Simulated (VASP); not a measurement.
Write the native input for VASP 6.6.1 that does the following.

```yaml
Task: single point
Functional: r2SCAN
Dispersion: D3(BJ)
Potentials_or_basis: VASP PAW PBE potentials, release 64 (H, La)
Cutoff: 520 eV
k_mesh: 8 × 8 × 8
Occupations: gaussian, width 0.05 eV
Spin: no spin polarisation
Dipole_correction: no
Further_INCAR_settings: ALGO = Normal; EDIFF = 1e-07; NBANDS = 15
```

The system is LaH3.

```
H La
1.0
    -1.92597    1.92597    2.76797
     1.92597   -1.92597    2.76797
     1.92597    1.92597   -2.76797
H La
3 1
Direct
  0.75000 0.25000 0.50000
  0.25000 0.75000 0.50000
  0.50000 0.50000 0.00000
  0.00000 0.00000 0.00000
```

This cell differs from its parent crystal: volume scaled by 0.96.

One way to write it, as run:

POSCAR

```
LaH3
1.0
   -1.9259655264      1.9259655264      2.7679727917
    1.9259655264     -1.9259655264      2.7679727917
    1.9259655264      1.9259655264     -2.7679727917
H La
3 1
Direct
    0.7500000000      0.2500000000      0.5000000000
    0.2500000000      0.7500000000      0.5000000000
    0.5000000000      0.5000000000      0.0000000000
    0.0000000000      0.0000000000      0.0000000000
```

INCAR.step1

```
PREC = Accurate
ENCUT = 520
ISMEAR = 0
SIGMA = 0.05
LREAL = False
LASPH = True
NELM = 60
NBANDS = 15
GGA = PE
ALGO = Normal
EDIFF = 1E-4
LWAVE = True
LCHARG = False
```

INCAR.step2

```
PREC = Accurate
ENCUT = 520
EDIFF = 1E-7
ISMEAR = 0
SIGMA = 0.05
LREAL = False
LASPH = True
NELM = 60
ALGO = Normal
ISIF = 2
LWAVE = False
LCHARG = False
METAGGA = R2SCAN
LMIXTAU = True
IVDW = 12
VDW_S6 = 1.0
VDW_S8 = 0.78981345
VDW_A1 = 0.49484001
VDW_A2 = 5.73083694
NBANDS = 15
ISTART = 1
```

KPOINTS

```
Automatic mesh
0
Gamma
  8 8 8
```

Potentials or basis: VASP PAW PBE potentials, release 64 (H, La).

Run with:

```sh
$ cat potpaw_PBE.64/H/POTCAR potpaw_PBE.64/La/POTCAR > POTCAR
$ cp INCAR.step1 INCAR
$ mpirun -np 1 vasp_std > vasp.out
$ cp INCAR.step2 INCAR
$ mpirun -np 1 vasp_std > vasp.out
```

It gave:

```
Pressure                   : 2.8 GPa
Dispersion energy per atom : -0.088 eV
```

Caveat: three body term missing; the PAW data sets were made with another functional, which shifts forces and pressure a little; pairwise dispersion overbinds metals, which lowers pressure and volume.

It took 96 s on 1 thread of Intel(R) Xeon(R) 6975P-C (Granite Rapids) (shared host), peak memory 0.21 GiB.
